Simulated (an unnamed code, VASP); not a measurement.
## One calculation of GaP, two programs

```xyz
2
Lattice="0.1059 2.7223 2.7223 2.7223 0.1059 2.7223 2.7223 2.7223 0.1059" Properties=species:S:1:pos:R:3 pbc="T T T"
Ga    0.0159    0.0159    0.0159
P     1.3717    1.3717    1.3717
```

Change from the starting cell: epitaxial_111 strain -4.0%.

Alike in both runs: task single point; functional PBE; k mesh 8 × 8 × 8; occupations fermi-dirac, width 0.02 eV; no spin polarisation.

|  | VASP | unnamed code |
| --- | --- | --- |
| version | VASP 6.6.1 | unnamed code |
| potentials or method | VASP PAW PBE potentials, release 64 (Ga_d, P) | plane waves, PAW |
| plane-wave cutoff (eV) | 500 | 420 |
| valence electrons in the cell | 18 | 18 |

```csv
,VASP,unnamed code,unnamed code less VASP
gap on the k mesh at the Fermi level (eV),1.08,1.08,+0.003
pressure (GPa),8.8,8.9,+0.10
"traceless stress, the component that is largest in VASP (GPa)",-2.99,-3.00,-0.006
rms of the force components (eV/Å),0.020,0.024,+0.0035
```

Atom by atom the forces differ by 0.004 eV/Å (rms over components).

Time and hardware:

- unnamed code: 2 s of wall time on 2 threads of an AMD EPYC 7R13 (Zen 3), started by `dft run input.yaml --threads 2 --pin off --max-ram 29491MiB --backend cpu --events-out ev --progress --plain --runs-dir out`.

Each time is that of a single run on a host shared with other jobs, which can slow it. A run may also have computed things that aren't shown. The unnamed code was a development build.
